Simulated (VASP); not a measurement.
BaZnSbF:

```xyz
8
Lattice="4.4383 0.0000 0.0000 0.0000 4.4383 0.0000 0.0000 0.0000 9.7789" Properties=species:S:1:pos:R:3 pbc="T T T"
Ba    0.0000    2.2192    3.4303
Ba    2.2192    0.0000    6.3486
Zn    2.2192    2.2192    0.0000
Zn    0.0000    0.0000    0.0000
Sb    2.2192    0.0000    1.6237
Sb    0.0000    2.2192    8.1552
F     2.2192    2.2192    4.8895
F     0.0000    0.0000    4.8895
```

| Item | Value |
| --- | --- |
| Program | VASP 6.6.1 |
| Task | relaxation of cell and atoms |
| Functional | PBE |
| Potentials or basis | VASP PAW PBE potentials, release 64 (Ba_sv, Zn, Sb, F) |
| Cutoff | 600 eV |
| k mesh | 8 × 8 × 4 |
| Occupations | gaussian, width 0.1 eV |
| Spin | no spin polarisation |

At the start: pressure 2.0 GPa; volume 24.08 Å³/atom.

**Question.** How do energy, volume and symmetry change on relaxing?

**Answer.** Over 11 steps the energy falls by 5.8 meV/atom and the volume is 25.01 Å³/atom (+3.9 %); space group P4/nmm (No. 129, to 0.1 Å) before and after.

The path:
| step | energy change (eV) | largest force (eV/Å) | pressure (GPa) | volume (Å³) |
| --- | --- | --- | --- | --- |
| 1 | 0.0000 | 0.2356 | 2.01 | 192.63 |
| 2 | -0.0432 | 0.1177 | -0.37 | 201.16 |
| 3 | -0.0452 | 0.0743 | 0.02 | 199.62 |
| 4 | -0.0452 | 0.0783 | -0.02 | 199.76 |
| 5 | -0.0457 | 0.0576 | -0.03 | 199.87 |
| 6 | -0.0462 | 0.0302 | -0.03 | 200.00 |
| 7 | -0.0463 | 0.0247 | -0.04 | 200.27 |
| 8 | -0.0464 | 0.0044 | -0.03 | 200.17 |
| 9 | -0.0465 | 0.0070 | 0.03 | 199.95 |
| 10 | -0.0465 | 0.0079 | 0.04 | 199.90 |
| 11 | -0.0466 | 0.0039 | 0.00 | 200.09 |

Final structure:
```
Ba Zn Sb F
1.0
     4.48780    0.00000    0.00000
     0.00000    4.48780    0.00000
     0.00000    0.00000    9.93469
Ba Zn Sb F
2 2 2 2
Direct
  0.00000 0.50000 0.34945
  0.50000 0.00000 0.65055
  0.50000 0.50000 0.00000
  0.00000 0.00000 0.00000
  0.50000 0.00000 0.16520
  0.00000 0.50000 0.83480
  0.50000 0.50000 0.50000
  0.00000 0.00000 0.50000
```

Time and hardware: the PBE cell relaxation behind this (8 atoms in its input) took 86 min on one MPI rank of Intel Xeon 8259CL. Command: `mpirun -np 1 vasp_std > vasp.out`. The host was shared, so the time is rough.
